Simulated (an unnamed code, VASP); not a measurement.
CuO in VASP and in the unnamed code

```
CELL_PARAMETERS angstrom
2.34185 -1.71130 0.00000
2.34185 1.71130 0.00000
-0.85003 0.00000 5.05787
ATOMIC_POSITIONS crystal
Cu 0.50000 0.00000 0.50000
Cu 0.00000 0.50000 0.00000
O 0.41840 0.58160 0.75000
O 0.58160 0.41840 0.25000
```

Alike in both runs: task single point; functional PBE; k mesh 10 × 10 × 5; occupations gaussian, width 0.029 eV; no spin polarisation.

```csv
,VASP,unnamed code
version,VASP 6.6.1,unnamed code
potentials or method,"VASP PAW PBE potentials, release 64 (Cu_sv_GW, O)",unnamed-code PAW
plane-wave cutoff (eV),820,420
valence electrons in the cell,50,50
```

```csv
,VASP,unnamed code,unnamed code less VASP
gap on the k mesh at the Fermi level (eV),none,none,-
pressure (GPa),4.8,5.7,+0.87
"traceless stress, the component that is largest in VASP (GPa)",-1.25,-1.27,-0.022
rms of the force components (eV/Å),0.103,0.107,+0.0033
```

Atom by atom the forces differ by 0.003 eV/Å (rms over components). A gap of «none» marks a metal or a gap that the smearing closes.

Cost of the runs:

- unnamed code: 9.5 s of wall time on 2 threads of an Intel Xeon at 2.5 GHz (Skylake/Cascade Lake), started by `dft run input.yaml --threads 2 --pin off --max-ram 5632MiB --backend cpu --events-out ev --progress --plain --runs-dir out`.

Each run was timed once on a shared host, so it is rough. A time includes anything else that the run computed. The unnamed code was a development build.
